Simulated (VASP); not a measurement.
# V (Im-3m) in VASP: notebook, part 2 of 2

VASP 6.6.1.

## 3. Single point, PBE, collinear spin, ferromagnetic start

Contents of INCAR:

```
  ALGO = Normal
  EDIFF = 1E-6
  ENCUT = 500
  GGA = PE
  GGA_COMPAT = False
  ISIF = 2
  ISMEAR = -1
  ISPIN = 2
  LASPH = True
  LCHARG = False
  LMAXMIX = 4
  LORBIT = 11
  LREAL = False
  LWAVE = False
  MAGMOM = 3 3
  NBANDS = 24
  NELM = 200
  PREC = Accurate
  SIGMA = 0.1
```

Contents of KPOINTS:

```
k-points
0
Gamma
  10 10 10
```

Contents of POSCAR:

```
V
1.0
    3.0400000000      0.0000000000      0.0000000000
    0.0000000000      3.0400000000      0.0000000000
    0.0000000000      0.0000000000      3.0400000000
V
2
Direct
    0.0000000000      0.0000000000      0.0000000000
    0.5000000000      0.5000000000      0.5000000000
```

Potentials or basis: VASP PAW PBE potentials, release 64 (V_sv).

Run with:

```bash
cat potpaw_PBE.64/V_sv/POTCAR > POTCAR
mpirun -np 1 vasp_std > vasp.out
```

OUTCAR:

```text
EDIFF = 1E-6
   ENCUT = 500
   GGA = PE
   ISIF = 2
   ISMEAR = -1
   ISPIN = 2
   LASPH = True
   LORBIT = 11
   LREAL = False
   NELM = 200
   PREC = Accurate

 ion  position               nearest neighbor table
   1  0.000  0.000  0.000-   2 2.63   2 2.63   2 2.63   2 2.63   2 2.63   2 2.63   2 2.63   2 2.63

   2  0.500  0.500  0.500-   1 2.63   1 2.63   1 2.63   1 2.63   1 2.63   1 2.63   1 2.63   1 2.63

  LATTYP: Found a simple cubic cell.
 ALAT       =     3.0400000000

  Lattice vectors:

 A1 = (   3.0400000000,   0.0000000000,   0.0000000000)
 A2 = (   0.0000000000,   3.0400000000,   0.0000000000)
 A3 = (   0.0000000000,   0.0000000000,   3.0400000000)

Analysis of symmetry for initial positions (statically):
=====================================================================
 Subroutine PRICEL returns following result:

  LATTYP: Found a body centered cubic cell.
 ALAT       =     3.0400000000
[... 12 lines left out ...]
 Subroutine GETGRP returns: Found 48 space group operations
 (whereof 48 operations were pure point group operations)
 out of a pool of 48 trial point group operations.

The static configuration has the point symmetry O_h .

Analysis of symmetry for dynamics (positions and initial velocities):
=====================================================================
 Subroutine PRICEL returns following result:

  LATTYP: Found a body centered cubic cell.
 ALAT       =     3.0400000000
[... 12 lines left out ...]
 Subroutine GETGRP returns: Found 48 space group operations
 (whereof 48 operations were pure point group operations)
 out of a pool of 48 trial point group operations.

The dynamic configuration has the point symmetry O_h .

Analysis of structural, dynamic, and magnetic symmetry:
=====================================================================
 Subroutine PRICEL returns following result:

  LATTYP: Found a body centered cubic cell.
 ALAT       =     3.0400000000
[... 156 lines left out ...]
  ext. energy  EPLUGINS =         0.00000000
  ---------------------------------------------------
  free energy    TOTEN  =       -18.01856089 eV

  energy without entropy =      -17.89874538  energy(sigma->0) =      -17.95865313

 E-fermi :   9.2139     XC(G=0): -12.6786

 val. band max:        9.2031616049   @ k =   0.5000   0.3000   0.0000
 cond. band min:       9.2242622164   @ k =   0.4000   0.2000   0.1000
 fundamental gap:      0.0211006115
 Fermi energy:         9.2138948825

 spin component 1

 k-point     1 :       0.0000    0.0000    0.0000
  band No.  band energies     occupation
      1     -54.5750      1.00000
      2     -54.2916      1.00000
      3     -28.4801      1.00000
      4     -28.4801      1.00000
      5     -28.4801      1.00000
      6     -27.9395      1.00000
[... 637 lines left out ...]
     23      26.1502      0.00000
     24      26.8666      0.00000

 [... further k-points ...]

 spin component 2

 k-point     1 :       0.0000    0.0000    0.0000
  band No.  band energies     occupation
      1     -54.5745      1.00000
      2     -54.2911      1.00000
      3     -28.4797      1.00000
      4     -28.4797      1.00000
      5     -28.4797      1.00000
      6     -27.9390      1.00000
[... 637 lines left out ...]
     23      26.1506      0.00000
     24      26.8670      0.00000

 [... further k-points ...]

------------------------ aborting loop because EDIFF is reached ----------------------------------------

  FORCE on cell =-STRESS in cart. coord.  units (eV):
  Direction    XX          YY          ZZ          XY          YZ          ZX
  --------------------------------------------------------------------------------------
  -------------------------------------------------------------------------------------
  Total       -1.1821504     -1.1821504     -1.1821504     -0.0000000      0.0000000      0.0000000
  in kB      -67.4159342    -67.4159342    -67.4159342     -0.0000000      0.0000000      0.0000000
  external PRESSURE =     -67.4159342 kB  Pullay stress =       0.0000000 kB

 VOLUME and BASIS-vectors are now :
 -----------------------------------------------------------------------------
  energy-cutoff  :      500.00
  volume of cell :       28.09
      direct lattice vectors                 reciprocal lattice vectors
     3.040000000  0.000000000  0.000000000     0.328947368  0.000000000  0.000000000
     0.000000000  3.040000000  0.000000000     0.000000000  0.328947368  0.000000000
     0.000000000  0.000000000  3.040000000     0.000000000  0.000000000  0.328947368

 POSITION                                       TOTAL-FORCE (eV/Angst)
 -----------------------------------------------------------------------------------
      0.00000      0.00000      0.00000         0.000000      0.000000      0.000000
      1.52000      1.52000      1.52000        -0.000000     -0.000000     -0.000000
 -----------------------------------------------------------------------------------
    total drift:                                0.000000      0.000000     -0.000000

  FREE ENERGIE OF THE ION-ELECTRON SYSTEM (eV)
  ---------------------------------------------------
  free  energy   TOTEN  =       -18.0185608902 eV

  energy  without entropy=      -17.8987453761  energy(sigma->0) =      -17.95865313

 total charge

# of ion       s       p       d       tot
------------------------------------------
    1        2.329   6.209   3.043  11.582
    2        2.329   6.209   3.043  11.582
--------------------------------------------------
tot          4.659  12.418   6.086  23.163

 magnetization (x)

# of ion       s       p       d       tot
------------------------------------------
    1        0.000   0.000   0.000   0.000
    2        0.000   0.000   0.000   0.000
--------------------------------------------------
tot          0.000   0.000   0.001   0.001
```

OSZICAR:

```text
N       E                     dE             d eps       ncg     rms          rms(c)
DAV:   1     0.284041449445E+03    0.28404E+03   -0.14097E+04  5392   0.123E+03
DAV:   2    -0.107945062888E+02   -0.29484E+03   -0.28522E+03  5504   0.402E+02
DAV:   3    -0.181734089810E+02   -0.73789E+01   -0.73522E+01  6208   0.744E+01
DAV:   4    -0.182204086670E+02   -0.47000E-01   -0.46998E-01  5984   0.634E+00
DAV:   5    -0.182210699935E+02   -0.66133E-03   -0.66132E-03  6064   0.693E-01    0.301E+01
DAV:   6    -0.178069102136E+02    0.41416E+00   -0.68437E+00  5728   0.278E+01    0.565E+00
DAV:   7    -0.179905678863E+02   -0.18366E+00   -0.65479E-01  5856   0.687E+00    0.459E+00
DAV:   8    -0.180193678325E+02   -0.28800E-01   -0.22063E-02  5656   0.157E+00    0.115E+00
DAV:   9    -0.180178103192E+02    0.15575E-02   -0.48106E-03  5896   0.673E-01    0.471E-01
DAV:  10    -0.180183153000E+02   -0.50498E-03   -0.37959E-03  5808   0.486E-01    0.984E-02
DAV:  11    -0.180185277733E+02   -0.21247E-03   -0.20916E-04  5672   0.134E-01    0.424E-02
DAV:  12    -0.180185584516E+02   -0.30678E-04   -0.29262E-05  5976   0.336E-02    0.101E-02
DAV:  13    -0.180185604083E+02   -0.19566E-05   -0.23562E-06  5008   0.110E-02    0.220E-03
DAV:  14    -0.180185608902E+02   -0.48197E-06   -0.13830E-07  2864   0.421E-03
   1 F= -.18018561E+02 E0= -.17958653E+02  d E =-.119816E+00  mag=     0.0007
```

Wall time 46 s (1 thread of Intel Xeon 8481C, shared host); peak memory 0.18 GiB.

What came out:

* Free energy: -18.0186 eV
* Pressure: -6.7 GPa
* Band gap on the k mesh: zero (filled and empty bands overlap)
* Net moment: 0.00 μB per cell
* Valence electrons inside the program's atomic spheres: V 11.58

Caveat: the cell stands under tension; the moments typed at the start vanished in this run.

The gap in the log of VASP goes by the Fermi energy; the results here count the filled bands.